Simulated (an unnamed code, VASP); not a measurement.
**One calculation of TaN, two programs**

```
CELL_PARAMETERS angstrom
2.95746 0.00000 0.00000
-1.47873 2.56123 0.00000
0.00000 0.00000 2.90209
ATOMIC_POSITIONS crystal
Ta 0.33333 0.66667 0.50000
N 0.00000 0.00000 0.00000
```

Change from the starting cell: volume scaled by 1.02, ions relaxed.

Alike in both runs: functional PBE; k mesh 18 × 18 × 16; occupations fermi-dirac, width 0.05 eV; collinear spin.

The unnamed code relaxed the structure, and its values are those at the end. VASP's run is a single point on that final structure, the one shown.

|  | VASP | unnamed code |
| --- | --- | --- |
| version | VASP 6.6.1 | unnamed code |
| potentials or method | VASP PAW PBE potentials, release 64 (Ta_pv, N) | plane-wave PAW, scalar-relativistic |
| plane-wave cutoff (eV) | 520 | 420 |
| valence electrons in the cell | 16 | 18 |

```csv
,VASP,unnamed code,unnamed code less VASP
pressure (GPa),-1.5,-2.1,-0.64
net moment per atom (μB),0.00,0.00,0.000
```

With one functional, cell and mesh, what is left measures potentials, basis and numerics. VASP's potentials hold 16 valence electrons a cell and the unnamed code's 18, so a difference there can come from the potentials and not from the codes. The unnamed code's warnings: seeded moment not kept, stress scf threshold loose.

Neither program's run includes spin-orbit coupling.

How long it took:

- unnamed code: 26 s of wall time on 1 thread of an Intel Xeon 6975P-C (Granite Rapids), started by `dft run input.yaml --threads 1 --pin off --max-ram 3072MiB --backend cpu --events-out ev --progress --plain --runs-dir out`.

Each time is that of a single run on a shared host, so it is rough. The unnamed code's time covers its whole relaxation. The unnamed code was a development build.
